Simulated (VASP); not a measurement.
# BiMo (rocksalt type) (Fm-3m) in VASP: notebook, part 2 of 2

VASP 6.6.1. The steps go on from the part before.

## Step 3: Single point, LDA

Input file INCAR:

```
PREC = Accurate ; ENCUT = 500
EDIFF = 1E-6 ; ISMEAR = -1
SIGMA = 0.05 ; LREAL = F
LASPH = T ; NELM = 120
ALGO = Normal ; ISIF = 2
LWAVE = F ; LCHARG = T
LELF = T ; LVHAR = T
NBANDS = 22 ; GGA_COMPAT = F
```

Input file KPOINTS:

```
regular mesh
0
Gamma
  12 12 12
```

Input file POSCAR:

```
BiMo
1.0
    0.0000000000      2.8819129819      2.8819129819
    2.8819129819      0.0000000000      2.8819129819
    2.8819129819      2.8819129819      0.0000000000
Mo Bi
1 1
Direct
    0.0000000000      0.0000000000      0.0000000000
    0.5000000000      0.5000000000      0.5000000000
```

Potentials or basis: VASP PAW LDA potentials, release 64 (Mo_sv, Bi_d).

Started as:

```bash
> cat potpaw_LDA.64/Mo_sv/POTCAR potpaw_LDA.64/Bi_d/POTCAR > POTCAR
> mpirun -np 1 vasp_std > vasp.out
```

OUTCAR:

```text
PREC = Accurate
   ENCUT = 500
   EDIFF = 1E-6
   ISMEAR = -1
   LREAL = F
   LASPH = T
   NELM = 120
   ISIF = 2

 ion  position               nearest neighbor table
   1  0.000  0.000  0.000-   2 2.88   2 2.88   2 2.88   2 2.88   2 2.88   2 2.88
   2  0.500  0.500  0.500-   1 2.88   1 2.88   1 2.88   1 2.88   1 2.88   1 2.88

  LATTYP: Found a face centered cubic cell.
 ALAT       =     5.7638259638

  Lattice vectors:

[... 786 lines left out ...]

------------------------ aborting loop because EDIFF is reached ----------------------------------------

  FORCE on cell =-STRESS in cart. coord.  units (eV):
  Direction    XX          YY          ZZ          XY          YZ          ZX
  --------------------------------------------------------------------------------------
  -------------------------------------------------------------------------------------
  Total       -2.9945477     -2.9945477     -2.9945477      0.0000000     -0.0000000      0.0000000
  in kB     -100.2234247   -100.2234247   -100.2234247      0.0000000     -0.0000000      0.0000000
  external PRESSURE =    -100.2234247 kB  Pullay stress =       0.0000000 kB

 VOLUME and BASIS-vectors are now :
 -----------------------------------------------------------------------------
  energy-cutoff  :      500.00
  volume of cell :       47.87
      direct lattice vectors                 reciprocal lattice vectors
     0.000000000  2.881912982  2.881912982    -0.173495870  0.173495870  0.173495870
     2.881912982  0.000000000  2.881912982     0.173495870 -0.173495870  0.173495870
     2.881912982  2.881912982  0.000000000     0.173495870  0.173495870 -0.173495870

 POSITION                                       TOTAL-FORCE (eV/Angst)
 -----------------------------------------------------------------------------------
      0.00000      0.00000      0.00000         0.000000      0.000000      0.000000
      2.88191      2.88191      2.88191        -0.000000     -0.000000     -0.000000
 -----------------------------------------------------------------------------------
    total drift:                                0.000000      0.000000      0.000000

  FREE ENERGIE OF THE ION-ELECTRON SYSTEM (eV)
  ---------------------------------------------------
  free  energy   TOTEN  =       -14.1556639599 eV

  energy  without entropy=      -14.1152054081  energy(sigma->0) =      -14.13543468
```

OSZICAR:

```text
N       E                     dE             d eps       ncg     rms          rms(c)
DAV:   1     0.299734218335E+03    0.29973E+03   -0.14665E+04  3168   0.148E+03
DAV:   2     0.344689277680E+01   -0.29629E+03   -0.28701E+03  3234   0.449E+02
DAV:   3    -0.141316149885E+02   -0.17579E+02   -0.17099E+02  3816   0.112E+02
DAV:   4    -0.145754535314E+02   -0.44384E+00   -0.44313E+00  3710   0.185E+01
DAV:   5    -0.145883517537E+02   -0.12898E-01   -0.12898E-01  4162   0.313E+00    0.768E+00
DAV:   6    -0.142155966387E+02    0.37276E+00   -0.18236E+00  3360   0.880E+00    0.184E+00
DAV:   7    -0.141631272340E+02    0.52469E-01   -0.20166E-01  3534   0.418E+00    0.156E+00
DAV:   8    -0.141561085597E+02    0.70187E-02   -0.27982E-02  3986   0.153E+00    0.226E-01
DAV:   9    -0.141556907997E+02    0.41776E-03   -0.16529E-03  3678   0.474E-01    0.657E-02
DAV:  10    -0.141556645627E+02    0.26237E-04   -0.12669E-04  4430   0.123E-01    0.115E-02
DAV:  11    -0.141556639599E+02    0.60271E-06   -0.49683E-06  3736   0.206E-02
   1 F= -.14155664E+02 E0= -.14135435E+02  d E =-.404586E-01
```

stdout:

```text
POSCAR found type information on POSCAR MoBi
 POSCAR found :  2 types and       2 ions
 scaLAPACK will be used
 LDA part: xc-table for (Slater(with rela. corr.)+CA(PZ))
 , standard interpolation
 POSCAR, INCAR and KPOINTS ok, starting setup
 FFT: planning ... GRIDC
 FFT: planning ... GRID_SOFT
 FFT: planning ... GRID
 WAVECAR not read
 entering main loop
```

It took 37 s on 1 thread of Intel Xeon 8481C, shared host; peak memory 0.2 GiB.

Results:

* Free energy: -14.1557 eV
* Pressure: -10.0 GPa
* Band gap on the k mesh: zero (an odd number of electrons rules out a gap without spin polarisation)

Levels at points of the mesh, in eV from the Fermi level:
| k point | band 11 | band 12 | band 13 | band 14 | band 15 | band 16 | band 17 | band 18 | band 19 | band 20 |
| --- | --- | --- | --- | --- | --- | --- | --- | --- | --- | --- |
| (0.00, 0.00, 0.00) | -1.00 | -1.00 | -1.00 | -0.58 | -0.58 | 1.31 | 1.31 | 1.31 | 3.95 | 6.82 |
| (0.50, 0.00, 0.00) | -5.61 | -3.11 | -3.11 | -0.07 | -0.07 | 0.46 | 3.65 | 5.72 | 5.72 | 6.48 |
| (0.50, 0.50, 0.00) | -4.05 | -2.03 | -1.10 | -1.10 | -0.09 | 0.39 | 0.39 | 1.28 | 2.71 | 8.31 |

Caveat: the cell stands under tension; spin-orbit coupling is left out, which moves the levels of the heavy elements.
